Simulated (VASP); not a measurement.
# Cu (I4/mmm) in VASP: further runs

The runs below take Cu through relaxation of cell and atoms, with PBEsol, PBEsol+D3(BJ).

All numbers are computed with VASP 6.6.1; they aren't measurements. Logs are shortened: lines on timing, memory, paths and dates and some standing lists are left out, and cuts for length are marked.

## (1) The cell of the first run

It takes space group I4/mmm (No. 139, tetragonal). Conventional cell: a = 2.886 Å, b = 2.886 Å, c = 2.752 Å, α = 90.00°, β = 90.00°, γ = 90.00°. Within 3.2 Å of Cu (site symmetry 4/mmm) lie 14 Cu at 2.46 to 2.89 Å.

## (2) Relaxation of cell and atoms, PBEsol

Contents of INCAR:

```
PREC = Accurate ; ENCUT = 600
EDIFF = 1E-7 ; ISMEAR = -1
SIGMA = 0.15 ; LREAL = False
LASPH = True ; NELM = 120
ALGO = Normal ; ISIF = 3
LWAVE = False ; LCHARG = False
GGA = PS ; IBRION = 2
NSW = 50 ; EDIFFG = -0.03
GGA_COMPAT = False ; NELMIN = 4
```

Contents of KPOINTS:

```
regular mesh
0
Gamma
  14 14 14
```

Contents of POSCAR:

```
Cu
1.0
   -1.4427930000      1.4427930000      1.3760810000
    1.4427930000     -1.4427930000      1.3760810000
    1.4427930000      1.4427930000     -1.3760810000
Cu
1
Direct
    0.0000000000      0.0000000000      0.0000000000
```

Potentials or basis: VASP PAW PBE potentials, release 64 (Cu).

Command:

```bash
cat potpaw_PBE.64/Cu/POTCAR > POTCAR
mpirun -np 1 vasp_std > vasp.out
```

OUTCAR:

```text
PREC = Accurate
   ENCUT = 600
   EDIFF = 1E-7
   ISMEAR = -1
   LREAL = False
   LASPH = True
   NELM = 120
   ISIF = 3
   GGA = PS
   IBRION = 2
   NSW = 50
   EDIFFG = -0.03
   NELMIN = 4

 ion  position               nearest neighbor table
   1  0.000  0.000  0.000-

  LATTYP: Found a body centered tetragonal cell.
 ALAT       =     2.8855860000
 C/A-ratio  =     0.9537619049

  Lattice vectors:

 A1 = (  -1.4427930000,   1.4427930000,   1.3760810000)
 A2 = (   1.4427930000,  -1.4427930000,   1.3760810000)
 A3 = (   1.4427930000,   1.4427930000,  -1.3760810000)

Analysis of symmetry for initial positions (statically):
=====================================================================
 Subroutine PRICEL returns:
 Original cell was already a primitive cell.

 Routine SETGRP: Setting up the symmetry group for a
 body centered tetragonal supercell.

 Subroutine GETGRP returns: Found 16 space group operations
 (whereof 16 operations were pure point group operations)
 out of a pool of 16 trial point group operations.

The static configuration has the point symmetry D_4h.

Analysis of symmetry for dynamics (positions and initial velocities):
=====================================================================
 Subroutine PRICEL returns:
 Original cell was already a primitive cell.

 Routine SETGRP: Setting up the symmetry group for a
 body centered tetragonal supercell.

 Subroutine GETGRP returns: Found 16 space group operations
 (whereof 16 operations were pure point group operations)
 out of a pool of 16 trial point group operations.

The dynamic configuration has the point symmetry D_4h.

 Subroutine INISYM returns: Found 16 space group operations
 (whereof 16 operations are pure point group operations),
 and found     1 'primitive' translations

----------------------------------------------------------------------------------------

                                     Primitive cell

  volume of cell :      11.4581

  direct lattice vectors                    reciprocal lattice vectors
    -1.442793000  1.442793000  1.376081000     0.000000000  0.346550060  0.363350704
     1.442793000 -1.442793000  1.376081000     0.346550060  0.000000000  0.363350704
     1.442793000  1.442793000 -1.376081000     0.346550060  0.346550060  0.000000000

  length of vectors
     2.461077447  2.461077447  2.461077447     0.502116199  0.502116199  0.490095794

  position of ions in fractional coordinates (direct lattice)
     0.000000000  0.000000000  0.000000000

  ion indices of the primitive-cell ions
   primitive index   ion index
                 1           1

----------------------------------------------------------------------------------------

 KPOINTS: regular mesh

Automatic generation of k-mesh.
 Grid dimensions read from file:
 generate k-points for:   14   14   14

 Generating k-lattice:

  Cartesian coordinates                     Fractional coordinates (reciprocal lattice)
     0.000000000  0.024753576  0.025953622     0.071428571  0.000000000  0.000000000
     0.024753576  0.000000000  0.025953622     0.000000000  0.071428571  0.000000000
     0.024753576  0.024753576  0.000000000     0.000000000  0.000000000  0.071428571

  Length of vectors
     0.035865443  0.035865443  0.035006842

  Shift w.r.t. Gamma in fractional coordinates (k-lattice)
     0.000000000  0.000000000  0.000000000

 Subroutine IBZKPT returns following result:
 ===========================================

 Found    244 irreducible k-points:

[... 45 lines left out ...]
   EDIFF  = 0.1E-06   stopping-criterion for ELM
   LREAL  =      F    real-space projection
   EDIFFG = -.3E-01   stopping-criterion for IOM
   NSW    =     50    number of steps for IOM
   IBRION =      2    ionic relax: 0-MD 1-quasi-New 2-CG
   NFREE  =      1    steps in history (QN), initial steepest desc. (CG)
   ISIF   =      3    stress and relaxation
   ISYM   =      2    0-nonsym 1-usesym 2-fastsym
   POTIM  = 0.5000    time-step for ionic-motion
   TEBEG  =    0.0;   TEEND  =   0.0 temperature during run
   PSTRESS=    0.0 pullay stress
   NELECT =      11.0000    total number of electrons
   NUPDOWN=      -1.0000    fix difference up-down
   EMIN   =  10.00;   EMAX   =-10.00  energy-range for DOS
   EFERMI =   0.00;   METHOD = LEGACY
   ISMEAR =    -1;   SIGMA  =   0.15  broadening in eV -4-tet -1-fermi 0-gaus
   EFERMI_NEDOS =   21; number of points for ismear=-14 and -15
   IALGO  =     38    algorithm
   IMIX   =      4    mixing-type and parameters
     AMIX     =   0.40;   BMIX     =  1.00
     AMIX_MAG =   1.60;   BMIX_MAG =  1.00
  volume/ion in A,a.u.               =      11.46        77.32
  Fermi-wavevector in a.u.,A,eV,Ry     =   1.614985  3.051878 35.486378  2.608175
  Thomas-Fermi vector in A             =   2.709805
   LORBIT       =      0    0 simple, 1 ext, 2 COOP (PROOUT), +10 PAW based schemes
   GGA     = PS    functional components
   LHFCALC =     F    Hartree Fock is set to
   AEXX    =    0.0000 exact exchange contribution
   IVDW    =     0    specifies the selected vdW correction
   LEPSILON=     F    determine dielectric tensor
   LRPA    =     F    only Hartree local field effects (RPA)
 conjugate gradient relaxation of ions
 non-spin polarized calculation
  energy-cutoff  :      600.00
  volume of cell :       11.46
 maximum number of plane-waves:       400
   NGX =  9   NGY =  9   NGZ =  9

--------------------------------------- Ionic step        1  -------------------------------------------

 number of electron      11.0000000 magnetization

 Free energy of the ion-electron system (eV)
  ---------------------------------------------------
  ext. energy  EPLUGINS =         0.00000000
  ---------------------------------------------------
  free energy    TOTEN  =        -4.27948757 eV

  energy without entropy =       -4.25247518  energy(sigma->0) =       -4.26598137

------------------------ aborting loop because EDIFF is reached ----------------------------------------

  FORCE on cell =-STRESS in cart. coord.  units (eV):
  Direction    XX          YY          ZZ          XY          YZ          ZX
  --------------------------------------------------------------------------------------
  -------------------------------------------------------------------------------------
  Total       -0.0298368     -0.0298368     -0.0498869      0.0000000      0.0000000     -0.0000000
  in kB       -4.1720685     -4.1720685     -6.9756537      0.0000000      0.0000000     -0.0000000
  external PRESSURE =      -5.1065969 kB  Pullay stress =       0.0000000 kB

 VOLUME and BASIS-vectors are now :
 -----------------------------------------------------------------------------
  energy-cutoff  :      600.00
  volume of cell :       11.46
      direct lattice vectors                 reciprocal lattice vectors
    -1.442793000  1.442793000  1.376081000     0.000000000  0.346550060  0.363350704
     1.442793000 -1.442793000  1.376081000     0.346550060  0.000000000  0.363350704
     1.442793000  1.442793000 -1.376081000     0.346550060  0.346550060  0.000000000

 POSITION                                       TOTAL-FORCE (eV/Angst)
 -----------------------------------------------------------------------------------
      0.00000      0.00000      0.00000        -0.000000     -0.000000      0.000000
 -----------------------------------------------------------------------------------
    total drift:                                0.000000     -0.000000      0.000000

  FREE ENERGIE OF THE ION-ELECTRON SYSTEM (eV)
  ---------------------------------------------------
  free  energy   TOTEN  =        -4.2794875686 eV

  energy  without entropy=       -4.2524751809  energy(sigma->0) =       -4.26598137

--------------------------------------- Ionic step        2  -------------------------------------------

 number of electron      11.0000001 magnetization

 Free energy of the ion-electron system (eV)
  ---------------------------------------------------
  ext. energy  EPLUGINS =         0.00000000
  ---------------------------------------------------
  free energy    TOTEN  =        -4.27953798 eV

  energy without entropy =       -4.25263880  energy(sigma->0) =       -4.26608839

 E-fermi :   7.8541     XC(G=0): -13.1187

 val. band max:        7.8455407883   @ k =   0.5000   0.2143   0.1429
 cond. band min:       7.8637095360   @ k =   0.2143   0.1429   0.1429
 fundamental gap:      0.0181687477
 Fermi energy:         7.8540729280

 k-point     1 :       0.0000    0.0000    0.0000
  band No.  band energies     occupation
      1      -1.8103      2.00000
      2       4.4952      2.00000
      3       4.6969      2.00000
      4       4.6969      2.00000
      5       5.5789      2.00000
      6       5.7956      2.00000
      7      32.7422      0.00000
      8      32.7422      0.00000
      9      34.0192      0.00000
[... 265 lines left out ...]
 k-point    24 :       0.2857    0.1429    0.0000
  band No.  band energies     occupation
      1       2.5327      2.00000
      2       3.9762      2.00000
      3       4.5369      2.00000
      4       5.5585      2.00000
      5       5.9683      1.99999
      6       6.8830      1.99692
      7      17.0432      0.00000
      8      21.6340      0.00000
      9      25.8156      0.00000

 [... further k-points ...]

------------------------ aborting loop because EDIFF is reached ----------------------------------------

  FORCE on cell =-STRESS in cart. coord.  units (eV):
  Direction    XX          YY          ZZ          XY          YZ          ZX
  --------------------------------------------------------------------------------------
  -------------------------------------------------------------------------------------
  Total        0.0299251      0.0299251      0.0106515      0.0000000     -0.0000000      0.0000000
  in kB        4.2066092      4.2066092      1.4972921      0.0000000     -0.0000000      0.0000000
  external PRESSURE =       3.3035035 kB  Pullay stress =       0.0000000 kB

 VOLUME and BASIS-vectors are now :
 -----------------------------------------------------------------------------
  energy-cutoff  :      600.00
  volume of cell :       11.40
      direct lattice vectors                 reciprocal lattice vectors
    -1.440716231  1.440716231  1.372769219     0.000000000  0.347049606  0.364227281
     1.440716231 -1.440716231  1.372769219     0.347049606  0.000000000  0.364227281
     1.440716231  1.440716231 -1.372769219     0.347049606  0.347049606  0.000000000

 POSITION                                       TOTAL-FORCE (eV/Angst)
 -----------------------------------------------------------------------------------
      1.44072      1.44072      1.37277         0.000000     -0.000000     -0.000000
 -----------------------------------------------------------------------------------
    total drift:                                0.000000     -0.000000      0.000000

  FREE ENERGIE OF THE ION-ELECTRON SYSTEM (eV)
  ---------------------------------------------------
  free  energy   TOTEN  =        -4.2795379835 eV

  energy  without entropy=       -4.2526387967  energy(sigma->0) =       -4.26608839

 reached required accuracy - stopping structural energy minimisation
```

It took 30 s on 1 thread of Intel Xeon 8481C, shared host; peak memory 0.15 GiB.

Results:

| Item | Value |
| --- | --- |
| Free energy | -4.2795 eV |
| Relaxed volume | 11.40 Å³/atom |
| Relaxed cell | a = 2.457 Å, b = 2.457 Å, c = 2.457 Å, α = 108.19°, β = 108.19°, γ = 112.06° |
| Space group after relaxing (to 0.1 Å) | I4/mmm (No. 139) |
| Energy gained by relaxing | 0.1 meV/atom |
| Ionic steps | 2 |
| Pressure after relaxing | 0.3 GPa |
| Band gap on the k mesh | zero (an odd number of electrons rules out a gap without spin polarisation) |

Final structure:
```xyz
1
Lattice="-1.4407 1.4407 1.3728 1.4407 -1.4407 1.3728 1.4407 1.4407 -1.3728" Properties=species:S:1:pos:R:3 pbc="T T T"
Cu    1.4407    1.4407    1.3728
```

Levels at points of the mesh, in eV from the Fermi level:
| k point | band 4 | band 5 | band 6 | band 7 | band 8 | band 9 |
| --- | --- | --- | --- | --- | --- | --- |
| (0.00, 0.00, 0.00) | -3.16 | -2.28 | -2.06 | 24.89 | 24.89 | 26.17 |
| (0.50, 0.00, 0.00) | -1.96 | -1.38 | -0.59 | 4.71 | 17.36 | 17.48 |
| (0.50, 0.50, 0.00) | -2.09 | -1.41 | -0.97 | 4.17 | 18.63 | 18.94 |
| (0.50, 0.50, 0.50) | -1.58 | -1.53 | 7.69 | 7.69 | 9.58 | 13.37 |

Caveat: the PAW data sets were made with another functional, which shifts forces and pressure a little.

[end of part 1 of 2]
